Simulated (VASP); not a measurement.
# Ge (P6_3/mmc) in VASP: further runs

Ge is run at these levels: PBE; tasks: single point, relaxation of cell and atoms.

Program: VASP 6.6.1. These are calculated values, not measurements. Logs are shortened: lines on timing, memory, paths and dates and some standing lists are left out, and cuts for length are marked.

### Step 1. The cell of the first run

It takes space group P6_3/mmc (No. 194, hexagonal). The conventional cell has a = 3.066 Å, b = 3.066 Å, c = 4.753 Å, α = 90.00°, β = 90.00°, γ = 120.00°. Ge (site symmetry -6m2) has 12 Ge at 2.96 to 3.07 Å within 3.9 Å.

This isn't the form of Ge at room conditions, which is diamond.

### Step 2. Single point, PBE

INCAR reads:

```
ALGO     = Normal         # electronic algorithm
EDIFF    = 1E-7           # SCF threshold, eV
ENCUT    = 520            # plane-wave cutoff, eV
GGA      = PE             # functional
ISIF     = 2              # what is computed and relaxed
ISMEAR   = -1             # smearing method
LASPH    = T              # aspherical terms in the spheres
LCHARG   = F              # write CHGCAR
LREAL    = F              # projectors in reciprocal space
LWAVE    = F              # write WAVECAR
NBANDS   = 21             # bands
NELM     = 60             # most SCF steps
PREC     = Accurate       # precision mode
SIGMA    = 0.1            # smearing width, eV
```

KPOINTS reads:

```
k-points
0
Gamma
  12 12 7
```

POSCAR reads:

```
Ge
1.0
    3.0662744565      0.0000000000      0.0000000000
   -1.5331372283      2.6554715743      0.0000000000
    0.0000000000      0.0000000000      4.7534533295
Ge
2
Direct
    0.3333333333      0.6666666667      0.2500000000
    0.6666666667      0.3333333333      0.7500000000
```

Potentials or basis: VASP PAW PBE potentials, release 64 (Ge_d).

Run with:

```sh
$ cat potpaw_PBE.64/Ge_d/POTCAR > POTCAR
$ mpirun -np 1 vasp_std > vasp.out
```

OUTCAR:

```text
EDIFF = 1E-7
   ENCUT = 520
   GGA = PE
   ISIF = 2
   ISMEAR = -1
   LASPH = T
   LREAL = F
   NELM = 60
   PREC = Accurate

 ion  position               nearest neighbor table
   1  0.333  0.667  0.250-
   2  0.667  0.333  0.750-

  LATTYP: Found a hexagonal cell.
 ALAT       =     3.0662744565
 C/A-ratio  =     1.5502373962

  Lattice vectors:

 A1 = (   3.0662744565,   0.0000000000,   0.0000000000)
 A2 = (  -1.5331372283,   2.6554715743,   0.0000000000)
 A3 = (   0.0000000000,   0.0000000000,   4.7534533295)

Analysis of symmetry for initial positions (statically):
=====================================================================
 Subroutine PRICEL returns:
 Original cell was already a primitive cell.

 Routine SETGRP: Setting up the symmetry group for a
 hexagonal supercell.

 Subroutine GETGRP returns: Found 24 space group operations
 (whereof 12 operations were pure point group operations)
 out of a pool of 24 trial point group operations.

The static configuration has the point symmetry D_3d.
 The point group associated with its full space group is D_6h.

Analysis of symmetry for dynamics (positions and initial velocities):
=====================================================================
 Subroutine PRICEL returns:
 Original cell was already a primitive cell.

 Routine SETGRP: Setting up the symmetry group for a
 hexagonal supercell.

 Subroutine GETGRP returns: Found 24 space group operations
 (whereof 12 operations were pure point group operations)
 out of a pool of 24 trial point group operations.

The dynamic configuration has the point symmetry D_3d.
 The point group associated with its full space group is D_6h.

 Subroutine INISYM returns: Found 24 space group operations
 (whereof 12 operations are pure point group operations),
 and found     1 'primitive' translations

----------------------------------------------------------------------------------------

                                     Primitive cell

  volume of cell :      38.7045

  direct lattice vectors                    reciprocal lattice vectors
     3.066274456  0.000000000  0.000000000     0.326128667  0.188290473  0.000000000
    -1.533137228  2.655471574  0.000000000     0.000000000  0.376580947  0.000000000
     0.000000000  0.000000000  4.753453330     0.000000000  0.000000000  0.210373371

  length of vectors
     3.066274456  3.066274457  4.753453330     0.376580947  0.376580947  0.210373371

  position of ions in fractional coordinates (direct lattice)
     0.333333333  0.666666667  0.250000000
     0.666666667  0.333333333  0.750000000

  ion indices of the primitive-cell ions
   primitive index   ion index
                 1           1
                 2           2

----------------------------------------------------------------------------------------

 KPOINTS: k-points

Automatic generation of k-mesh.
 Grid dimensions read from file:
 generate k-points for:   12   12    7

 Generating k-lattice:

  Cartesian coordinates                     Fractional coordinates (reciprocal lattice)
     0.027177389  0.015690873  0.000000000     0.083333333 -0.000000000  0.000000000
     0.000000000  0.031381746  0.000000000     0.000000000  0.083333333  0.000000000
     0.000000000  0.000000000  0.030053339     0.000000000  0.000000000  0.142857143

  Length of vectors
     0.031381746  0.031381746  0.030053339

  Shift w.r.t. Gamma in fractional coordinates (k-lattice)
     0.000000000  0.000000000  0.000000000

 Subroutine IBZKPT returns following result:
 ===========================================

 Found     76 irreducible k-points:

 Following reciprocal coordinates:
            Coordinates               Weight
  0.000000  0.000000  0.000000      1.000000
  0.083333  0.000000  0.000000      6.000000
  0.166667  0.000000  0.000000      6.000000
  0.250000  0.000000  0.000000      6.000000
  0.333333  0.000000  0.000000      6.000000
  0.416667 -0.000000  0.000000      6.000000
[... 16 lines left out ...]
  0.250000  0.000000  0.142857     12.000000
  0.333333  0.000000  0.142857     12.000000
 [... further k-points ...]
   k-points           NKPTS =     76   k-points in BZ     NKDIM =     76   number of bands    NBANDS=     21
   number of dos      NEDOS =    301   number of ions     NIONS =      2
   total plane-waves  NPLWV =  20736
   dimension x,y,z NGX =    24 NGY =   24 NGZ =   36
   dimension x,y,z NGXF=    48 NGYF=   48 NGZF=   72
   ions per type =               2
   NGX,Y,Z   is equivalent  to a cutoff of  13.01, 13.01, 12.59 a.u.
   NGXF,Y,Z  is equivalent  to a cutoff of  26.02, 26.02, 25.18 a.u.
 SYSTEM =  unknown system
   PREC   = accura    normal or accurate (medium, high low for compatibility)
   ISTART =      0    job   : 0-new  1-cont  2-samecut
   ICHARG =      2    charge: 1-file 2-atom 10-const
   ISPIN  =      1    spin polarized calculation?
   LNONCOLLINEAR =      F non collinear calculations
   LSORBIT =      F    spin-orbit coupling
   LASPH  =      T    aspherical Exc in radial PAW
   ENCUT  =  520.0 eV  38.22 Ry    6.18 a.u.   5.70  5.70  8.84*2*pi/ulx,y,z
   NELM   =     60;   NELMIN=  2; NELMDL= -5     # of ELM steps
   EDIFF  = 0.1E-06   stopping-criterion for ELM
   LREAL  =      F    real-space projection
   EDIFFG = 0.1E-05   stopping-criterion for IOM
   NSW    =      0    number of steps for IOM
   IBRION =     -1    ionic relax: 0-MD 1-quasi-New 2-CG
   NFREE  =      0    steps in history (QN), initial steepest desc. (CG)
   ISIF   =      2    stress and relaxation
   ISYM   =      2    0-nonsym 1-usesym 2-fastsym
   POTIM  = 0.5000    time-step for ionic-motion
   TEBEG  =    0.0;   TEEND  =   0.0 temperature during run
   PSTRESS=    0.0 pullay stress
   NELECT =      28.0000    total number of electrons
   NUPDOWN=      -1.0000    fix difference up-down
   EMIN   =  10.00;   EMAX   =-10.00  energy-range for DOS
   EFERMI =   0.00;   METHOD = LEGACY
   ISMEAR =    -1;   SIGMA  =   0.10  broadening in eV -4-tet -1-fermi 0-gaus
   EFERMI_NEDOS =   21; number of points for ismear=-14 and -15
   IALGO  =     38    algorithm
   IMIX   =      4    mixing-type and parameters
     AMIX     =   0.40;   BMIX     =  1.00
     AMIX_MAG =   1.60;   BMIX_MAG =  1.00
  volume/ion in A,a.u.               =      19.35       130.60
  Fermi-wavevector in a.u.,A,eV,Ry     =   1.469626  2.777191 29.385877  2.159801
  Thomas-Fermi vector in A             =   2.584981
   LORBIT       =      0    0 simple, 1 ext, 2 COOP (PROOUT), +10 PAW based schemes
   GGA     = PE    functional components
   LHFCALC =     F    Hartree Fock is set to
   AEXX    =    0.0000 exact exchange contribution
   IVDW    =     0    specifies the selected vdW correction
   LEPSILON=     F    determine dielectric tensor
   LRPA    =     F    only Hartree local field effects (RPA)
 non-spin polarized calculation
  energy-cutoff  :      520.00
  volume of cell :       38.70
 maximum number of plane-waves:      1085
 NGX is ok and might be reduce to    24

 number of electron      27.9999998 magnetization

 Free energy of the ion-electron system (eV)
  ---------------------------------------------------
  ext. energy  EPLUGINS =         0.00000000
  ---------------------------------------------------
  free energy    TOTEN  =        -8.39059069 eV

  energy without entropy =       -8.36259477  energy(sigma->0) =       -8.37659273

 E-fermi :   6.5435     XC(G=0): -11.1724

 val. band max:        6.4770213137   @ k =   0.3333   0.3333   0.0000
 cond. band min:       6.5554444331   @ k =   0.2500   0.0000   0.4286
 fundamental gap:      0.0784231194
 Fermi energy:         6.5434869966

 k-point     1 :       0.0000    0.0000    0.0000
  band No.  band energies     occupation
      1     -18.2116      2.00000
      2     -18.2066      2.00000
      3     -18.2066      2.00000
      4     -18.1989      2.00000
      5     -18.1989      2.00000
      6     -18.1986      2.00000
[... 13 lines left out ...]
     20      18.8812      0.00000
     21      20.1052      0.00000

 k-point     2 :       0.0833    0.0000    0.0000
  band No.  band energies     occupation
      1     -18.2149      2.00000
      2     -18.2087      2.00000
      3     -18.2020      2.00000
      4     -18.1957      2.00000
      5     -18.1943      2.00000
      6     -18.1941      2.00000
[... 13 lines left out ...]
     20      18.5401      0.00000
     21      20.1208      0.00000

 k-point     3 :       0.1667    0.0000    0.0000
  band No.  band energies     occupation
      1     -18.2255      2.00000
      2     -18.2065      2.00000
      3     -18.1996      2.00000
      4     -18.1995      2.00000
      5     -18.1899      2.00000
      6     -18.1894      2.00000
[... 13 lines left out ...]
     20      19.6087      0.00000
     21      20.0065      0.00000

 k-point     4 :       0.2500    0.0000    0.0000
  band No.  band energies     occupation
      1     -18.2374      2.00000
      2     -18.2080      2.00000
      3     -18.2063      2.00000
      4     -18.2048      2.00000
      5     -18.1821      2.00000
      6     -18.1723      2.00000
[... 13 lines left out ...]
     20      18.5522      0.00000
     21      19.8188      0.00000

 k-point     5 :       0.3333    0.0000    0.0000
  band No.  band energies     occupation
      1     -18.2481      2.00000
      2     -18.2174      2.00000
      3     -18.2127      2.00000
      4     -18.2053      2.00000
      5     -18.1731      2.00000
      6     -18.1553      2.00000
[... 13 lines left out ...]
     20      17.8786      0.00000
     21      19.2798      0.00000
[... 382 lines left out ...]
     20      18.6107      0.00000
     21      19.7038      0.00000

 k-point    22 :       0.1667    0.0000    0.1429
  band No.  band energies     occupation
      1     -18.2256      2.00000
      2     -18.2075      2.00000
      3     -18.2033      2.00000
      4     -18.2030      2.00000
      5     -18.1891      2.00000
      6     -18.1842      2.00000
[... 13 lines left out ...]
     20      19.0844      0.00000
     21      19.4921      0.00000

 k-point    23 :       0.2500    0.0000    0.1429
  band No.  band energies     occupation
      1     -18.2365      2.00000
      2     -18.2113      2.00000
      3     -18.2061      2.00000
      4     -18.2043      2.00000
      5     -18.1802      2.00000
      6     -18.1702      2.00000
[... 13 lines left out ...]
     20      17.7365      0.00000
     21      19.2661      0.00000

 k-point    24 :       0.3333    0.0000    0.1429
  band No.  band energies     occupation
      1     -18.2462      2.00000
      2     -18.2207      2.00000
      3     -18.2088      2.00000
      4     -18.2064      2.00000
      5     -18.1725      2.00000
      6     -18.1615      2.00000
[... 13 lines left out ...]
     20      16.9379      0.00000
     21      19.4529      0.00000

 [... further k-points ...]

------------------------ aborting loop because EDIFF is reached ----------------------------------------

  FORCE on cell =-STRESS in cart. coord.  units (eV):
  Direction    XX          YY          ZZ          XY          YZ          ZX
  --------------------------------------------------------------------------------------
  -------------------------------------------------------------------------------------
  Total        0.0060063      0.0060063      0.0015211     -0.0000000      0.0000000     -0.0000000
  in kB        0.2486332      0.2486332      0.0629673     -0.0000000      0.0000000     -0.0000000
  external PRESSURE =       0.1867446 kB  Pullay stress =       0.0000000 kB

 VOLUME and BASIS-vectors are now :
 -----------------------------------------------------------------------------
  energy-cutoff  :      520.00
  volume of cell :       38.70
      direct lattice vectors                 reciprocal lattice vectors
     3.066274456  0.000000000  0.000000000     0.326128667  0.188290473  0.000000000
    -1.533137228  2.655471574  0.000000000     0.000000000  0.376580947  0.000000000
     0.000000000  0.000000000  4.753453330     0.000000000  0.000000000  0.210373371

 POSITION                                       TOTAL-FORCE (eV/Angst)
 -----------------------------------------------------------------------------------
     -0.00000      1.77031      1.18836        -0.000000      0.000000      0.000000
      1.53314      0.88516      3.56509         0.000000     -0.000000     -0.000000
 -----------------------------------------------------------------------------------
    total drift:                               -0.000000      0.000000      0.000000

  FREE ENERGIE OF THE ION-ELECTRON SYSTEM (eV)
  ---------------------------------------------------
  free  energy   TOTEN  =        -8.3905906903 eV

  energy  without entropy=       -8.3625947666  energy(sigma->0) =       -8.37659273
```

It took 29 s on 1 thread of Intel Xeon Platinum 8488C (Sapphire Rapids), shared host; peak memory 0.18 GiB.

Results:

```yaml
Free_energy: -8.3906 eV
Pressure: 0.0 GPa
Band_gap_on_the_k_mesh: zero (bands 14 and 15 overlap by 8.77 eV)
```

### Step 3. Single point, PBE (17.03 Å³/atom)

This run uses another cell than the first one, of 17.03 Å³/atom.

INCAR reads:

```
SYSTEM = Ge
ALGO = Normal ; EDIFF = 1E-7
ENCUT = 520 ; GGA = PE
ISIF = 2 ; ISMEAR = -1
LASPH = .TRUE. ; LCHARG = .TRUE.
LELF = .TRUE. ; LREAL = .FALSE.
LVHAR = .TRUE. ; LWAVE = .FALSE.
NBANDS = 21 ; NELM = 100
PREC = Accurate ; SIGMA = 0.1
```

KPOINTS reads:

```
k-points
0
G
  19 19 11
  0 0 0
```

POSCAR reads:

```
Ge
1.0
    2.9383616636      0.0000000000      0.0000000000
   -1.4691808318      2.5446958462      0.0000000000
    0.0000000000      0.0000000000      4.5551581345
Ge
2
Direct
    0.3333333333      0.6666666667      0.2500000000
    0.6666666667      0.3333333333      0.7500000000
```

Potentials or basis: VASP PAW PBE potentials, release 64 (Ge_d).

Run with:

```sh
$ cat potpaw_PBE.64/Ge_d/POTCAR > POTCAR
$ mpirun -np 1 vasp_std > vasp.out
```

Wall time 76 s (1 thread of Intel Xeon Platinum 8488C (Sapphire Rapids), shared host); peak memory 0.25 GiB.

Results (log left out):

| Item | Value |
| --- | --- |
| Free energy | -8.2262 eV |
| Pressure | 11.0 GPa |
| Band gap on the k mesh | zero (bands 14 and 15 overlap by 10.27 eV) |

Stress tensor (GPa, compression positive):
```
 9.83  0.00  0.00
 0.00  9.83  0.00
 0.00  0.00 13.38
```

Levels at points of the mesh, in eV from the Fermi level:
| k point | band 11 | band 12 | band 13 | band 14 | band 15 | band 16 | band 17 | band 18 |
| --- | --- | --- | --- | --- | --- | --- | --- | --- |
| (0.00, 0.00, 0.00) | -14.12 | -7.43 | -6.01 | 6.69 | 6.69 | 8.98 | 8.98 | 11.18 |

Caveat: the cell stands under pressure.

(Continued in part 2 of 2.)

The gap in the log of VASP goes by the Fermi energy; the results here count the filled bands.